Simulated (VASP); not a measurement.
Input of a VASP 6.6.1 run:

INCAR

```
SYSTEM = RbVS3
  ALGO = Normal
  EDIFF = 1E-7
  EDIFFG = -0.01
  ENCUT = 600
  GGA = PE
  IBRION = 2
  ISIF = 3
  ISMEAR = 0
  LASPH = .TRUE.
  LCHARG = .FALSE.
  LREAL = .FALSE.
  LWAVE = .FALSE.
  NELM = 100
  NSW = 100
  PREC = Accurate
  SIGMA = 0.1
```

The input KPOINTS:

```
k-points
0
G
  8 8 8
  0 0 0
```

The input POSCAR:

```
RbVS3
1.0
    4.7093028668      0.0000000000      0.0000000000
    0.0000000000      4.7093028668      0.0000000000
    0.0000000000      0.0000000000      4.7093028668
Rb V S
1 1 3
Direct
    0.5000000000      0.5000000000      0.5000000000
    0.0000000000      0.0000000000      0.0000000000
    0.5000000000      0.0000000000      0.0000000000
    0.0000000000      0.5000000000      0.0000000000
    0.0000000000      0.0000000000      0.5000000000
```

Potentials or basis: VASP PAW PBE potentials, release 64 (Rb_sv, V_sv, S).

Run with:

```sh
$ cat potpaw_PBE.64/Rb_sv/POTCAR potpaw_PBE.64/V_sv/POTCAR potpaw_PBE.64/S/POTCAR > POTCAR
$ mpirun -np 1 vasp_std > vasp.out
```

(1) Estimate the space group after relaxing (to 0.05 Å).

(2) What does it give for the band gap on the k mesh?

(3) Predict the relaxed cell.

## Answers

(1) Pm-3m (No. 221).

(2) zero (band 20 reaches 4.29 eV, above the bottom of band 21 at 3.31 eV).

(3) a = 4.722 Å, b = 4.722 Å, c = 4.722 Å, α = 90.00°, β = 90.00°, γ = 90.00°.

Caveat: the run has no spin polarisation.

Run time: the PBE cell relaxation behind this (5 atoms in its input) took 2.4 min of wall time on one MPI rank of Intel Xeon 6975P-C (Granite Rapids). The host was shared with other jobs, which can slow a run.
